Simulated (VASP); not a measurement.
# MnHg (Pm-3m) in VASP: notebook

Runs on MnHg. Level: PBE. Tasks: single point.

Program: VASP 6.6.1. These are calculated values, not measurements. Logs are shortened: lines on timing, memory, paths and dates and some standing lists are left out, and cuts for length are marked.

### 1 The cell of the first run

Symmetry: Pm-3m, No. 221, cubic system. Conventional cell: a = 2.971 Å, b = 2.971 Å, c = 2.971 Å, α = 90.00°, β = 90.00°, γ = 90.00°. Mn (site symmetry m-3m) has 8 Hg at 2.57 Å and 6 Mn at 2.97 Å within 3.4 Å. Hg (site symmetry m-3m) has 8 Mn at 2.57 Å and 6 Hg at 2.97 Å within 3.4 Å.

### 2 Single point, PBE (13.11 Å³/atom)

INCAR reads:

```
PREC = Accurate
ENCUT = 520
EDIFF = 1E-7
ISMEAR = -1
SIGMA = 0.1
LREAL = F
LASPH = T
NELM = 100
ALGO = Normal
ISIF = 2
LWAVE = F
LCHARG = T
GGA = PE
LELF = T
LVHAR = T
NBANDS = 20
```

KPOINTS reads:

```
Automatic mesh
0
Gamma
  10 10 10
```

POSCAR reads:

```
MnHg
1.0
    2.9711713470      0.0000000000      0.0000000000
    0.0000000000      2.9711713470      0.0000000000
    0.0000000000      0.0000000000      2.9711713470
Mn Hg
1 1
Direct
    0.5000000000      0.5000000000      0.5000000000
    0.0000000000      0.0000000000      0.0000000000
```

Potentials or basis: VASP PAW PBE potentials, release 64 (Mn_pv, Hg).

Launch:

```console
> cat potpaw_PBE.64/Mn_pv/POTCAR potpaw_PBE.64/Hg/POTCAR > POTCAR
> mpirun -np 1 vasp_std > vasp.out
```

OUTCAR:

```text
PREC = Accurate
   ENCUT = 520
   EDIFF = 1E-7
   ISMEAR = -1
   LREAL = F
   LASPH = T
   NELM = 100
   ISIF = 2
   GGA = PE

 ion  position               nearest neighbor table
   1  0.500  0.500  0.500-   2 2.57   2 2.57   2 2.57   2 2.57   2 2.57   2 2.57   2 2.57   2 2.57

   2  0.000  0.000  0.000-   1 2.57   1 2.57   1 2.57   1 2.57   1 2.57   1 2.57   1 2.57   1 2.57

  LATTYP: Found a simple cubic cell.
 ALAT       =     2.9711713470

  Lattice vectors:

 A1 = (   2.9711713470,   0.0000000000,   0.0000000000)
 A2 = (   0.0000000000,   2.9711713470,   0.0000000000)
 A3 = (   0.0000000000,   0.0000000000,   2.9711713470)

Analysis of symmetry for initial positions (statically):
=====================================================================
 Subroutine PRICEL returns:
 Original cell was already a primitive cell.

 Routine SETGRP: Setting up the symmetry group for a
 simple cubic supercell.

 Subroutine GETGRP returns: Found 48 space group operations
 (whereof 48 operations were pure point group operations)
 out of a pool of 48 trial point group operations.

The static configuration has the point symmetry O_h .

Analysis of symmetry for dynamics (positions and initial velocities):
=====================================================================
 Subroutine PRICEL returns:
 Original cell was already a primitive cell.

 Routine SETGRP: Setting up the symmetry group for a
 simple cubic supercell.

 Subroutine GETGRP returns: Found 48 space group operations
 (whereof 48 operations were pure point group operations)
 out of a pool of 48 trial point group operations.

The dynamic configuration has the point symmetry O_h .

 Subroutine INISYM returns: Found 48 space group operations
 (whereof 48 operations are pure point group operations),
 and found     1 'primitive' translations

----------------------------------------------------------------------------------------

                                     Primitive cell

  volume of cell :      26.2291

  direct lattice vectors                    reciprocal lattice vectors
     2.971171347  0.000000000  0.000000000     0.336567597  0.000000000  0.000000000
     0.000000000  2.971171347  0.000000000     0.000000000  0.336567597  0.000000000
[... 79 lines left out ...]
   ISPIN  =      1    spin polarized calculation?
   LNONCOLLINEAR =      F non collinear calculations
   LSORBIT =      F    spin-orbit coupling
   LASPH  =      T    aspherical Exc in radial PAW
   ENCUT  =  520.0 eV  38.22 Ry    6.18 a.u.   5.52  5.52  5.52*2*pi/ulx,y,z
   NELM   =    100;   NELMIN=  2; NELMDL= -5     # of ELM steps
   EDIFF  = 0.1E-06   stopping-criterion for ELM
   LREAL  =      F    real-space projection
   EDIFFG = 0.1E-05   stopping-criterion for IOM
   NSW    =      0    number of steps for IOM
   IBRION =     -1    ionic relax: 0-MD 1-quasi-New 2-CG
   NFREE  =      0    steps in history (QN), initial steepest desc. (CG)
   ISIF   =      2    stress and relaxation
   ISYM   =      2    0-nonsym 1-usesym 2-fastsym
   POTIM  = 0.5000    time-step for ionic-motion
   TEBEG  =    0.0;   TEEND  =   0.0 temperature during run
   PSTRESS=    0.0 pullay stress
   NELECT =      25.0000    total number of electrons
   NUPDOWN=      -1.0000    fix difference up-down
   EMIN   =  10.00;   EMAX   =-10.00  energy-range for DOS
   EFERMI =   0.00;   METHOD = LEGACY
   ISMEAR =    -1;   SIGMA  =   0.10  broadening in eV -4-tet -1-fermi 0-gaus
   EFERMI_NEDOS =   21; number of points for ismear=-14 and -15
   IALGO  =     38    algorithm
   IMIX   =      4    mixing-type and parameters
     AMIX     =   0.40;   BMIX     =  1.00
     AMIX_MAG =   1.60;   BMIX_MAG =  1.00
  volume/ion in A,a.u.               =      13.11        88.50
  Fermi-wavevector in a.u.,A,eV,Ry     =   1.611117  3.044570 35.316624  2.595699
  Thomas-Fermi vector in A             =   2.706559
   LORBIT       =      0    0 simple, 1 ext, 2 COOP (PROOUT), +10 PAW based schemes
   GGA     = PE    functional components
   LHFCALC =     F    Hartree Fock is set to
   AEXX    =    0.0000 exact exchange contribution
   IVDW    =     0    specifies the selected vdW correction
   LEPSILON=     F    determine dielectric tensor
   LRPA    =     F    only Hartree local field effects (RPA)
 non-spin polarized calculation
  energy-cutoff  :      520.00
  volume of cell :       26.23
 maximum number of plane-waves:       739
 NGX is ok and might be reduce to    24
   NGX = 11   NGY = 11   NGZ = 11

 number of electron      24.9999992 magnetization

 Free energy of the ion-electron system (eV)
  ---------------------------------------------------
  ext. energy  EPLUGINS =         0.00000000
  ---------------------------------------------------
  free energy    TOTEN  =        -6.77022684 eV

  energy without entropy =       -6.67284124  energy(sigma->0) =       -6.72153404

 E-fermi :   8.4426     XC(G=0): -13.6188

 val. band max:        8.4374911409   @ k =   0.5000   0.2000   0.1000
 cond. band min:       8.4452507703   @ k =   0.5000   0.0000   0.0000
 fundamental gap:      0.0077596294
 Fermi energy:         8.4426061192

 k-point     1 :       0.0000    0.0000    0.0000
  band No.  band energies     occupation
      1     -39.2736      2.00000
      2     -39.2736      2.00000
      3     -39.2736      2.00000
      4      -3.0450      2.00000
      5      -1.3222      2.00000
      6      -1.3222      2.00000
[... 541 lines left out ...]
     19      24.7496      0.00000
     20      25.3769      0.00000

 [... further k-points ...]

------------------------ aborting loop because EDIFF is reached ----------------------------------------

  FORCE on cell =-STRESS in cart. coord.  units (eV):
  Direction    XX          YY          ZZ          XY          YZ          ZX
  --------------------------------------------------------------------------------------
  -------------------------------------------------------------------------------------
  Total        6.9537512      6.9537512      6.9537512     -0.0000000      0.0000000     -0.0000000
  in kB      424.7629595    424.7629595    424.7629595     -0.0000000      0.0000000     -0.0000000
  external PRESSURE =     424.7629595 kB  Pullay stress =       0.0000000 kB

 VOLUME and BASIS-vectors are now :
 -----------------------------------------------------------------------------
  energy-cutoff  :      520.00
  volume of cell :       26.23
      direct lattice vectors                 reciprocal lattice vectors
     2.971171347  0.000000000  0.000000000     0.336567597  0.000000000  0.000000000
     0.000000000  2.971171347  0.000000000     0.000000000  0.336567597  0.000000000
     0.000000000  0.000000000  2.971171347     0.000000000  0.000000000  0.336567597

 POSITION                                       TOTAL-FORCE (eV/Angst)
 -----------------------------------------------------------------------------------
      1.48559      1.48559      1.48559         0.000000      0.000000      0.000000
      0.00000      0.00000      0.00000         0.000000      0.000000      0.000000
 -----------------------------------------------------------------------------------
    total drift:                                0.000000      0.000000     -0.000000

  FREE ENERGIE OF THE ION-ELECTRON SYSTEM (eV)
  ---------------------------------------------------
  free  energy   TOTEN  =        -6.7702268448 eV

  energy  without entropy=       -6.6728412384  energy(sigma->0) =       -6.72153404
```

stdout:

```text
POSCAR found type information on POSCAR MnHg
 POSCAR found :  2 types and       2 ions
 scaLAPACK will be used
 LDA part: xc-table for (Slater+PW92), standard interpolation
 POSCAR, INCAR and KPOINTS ok, starting setup
 FFT: planning ... GRIDC
 FFT: planning ... GRID_SOFT
 FFT: planning ... GRID
 WAVECAR not read
 entering main loop
```

Wall time 32 s (1 thread of Intel Xeon 8259CL, shared host); peak memory 0.16 GiB.

Results:

| Quantity | Value |
| --- | --- |
| Free energy | -6.7702 eV |
| Pressure | 42.5 GPa |
| Band gap on the k mesh | zero (an odd number of electrons rules out a gap without spin polarisation) |

Caveat: the cell stands under pressure; spin-orbit coupling is left out, which moves the levels of the heavy elements; the run has no spin polarisation.

### 3 Single point, PBE (14.57 Å³/atom)

This run uses another cell than the first one, of 14.57 Å³/atom.

INCAR reads:

```
PREC = Accurate
ENCUT = 520
EDIFF = 1E-7
ISMEAR = -1
SIGMA = 0.1
LREAL = False
LASPH = True
NELM = 100
ALGO = Normal
ISIF = 2
LWAVE = False
LCHARG = True
GGA = PE
LELF = True
LVHAR = True
NBANDS = 20
```

KPOINTS is that of step 2.

POSCAR reads:

```
MnHg
1.0
    3.0773733967      0.0000000000      0.0000000000
    0.0000000000      3.0773733967      0.0000000000
    0.0000000000      0.0000000000      3.0773733967
Mn Hg
1 1
Direct
    0.5000000000      0.5000000000      0.5000000000
    0.0000000000      0.0000000000      0.0000000000
```

Potentials or basis: VASP PAW PBE potentials, release 64 (Mn_pv, Hg).

Launch:

```console
> cat potpaw_PBE.64/Mn_pv/POTCAR potpaw_PBE.64/Hg/POTCAR > POTCAR
> mpirun -np 1 vasp_std > vasp.out
```

Run time: 36 s. Hardware: 1 thread of Intel Xeon 8259CL, shared host; peak memory 0.16 GiB.

Results (log left out):

| Item | Value |
| --- | --- |
| Free energy | -7.2597 eV |
| Pressure | 13.9 GPa |
| Band gap on the k mesh | zero (an odd number of electrons rules out a gap without spin polarisation) |

Levels at points of the mesh, in eV from the Fermi level:
```csv
k point,band 10,band 11,band 12,band 13,band 14,band 15
"(0.00, 0.00, 0.00)",-0.90,-0.90,0.41,0.41,0.41,6.60
"(0.50, 0.00, 0.00)",-4.48,-1.59,-0.83,-0.83,0.05,1.02
"(0.50, 0.50, 0.00)",-1.33,-1.33,-0.55,0.37,0.37,0.62
"(0.50, 0.50, 0.50)",-2.67,-2.67,0.66,0.66,2.23,6.38
```

Caveat: the cell stands under pressure; spin-orbit coupling is left out, which moves the levels of the heavy elements; the run has no spin polarisation.
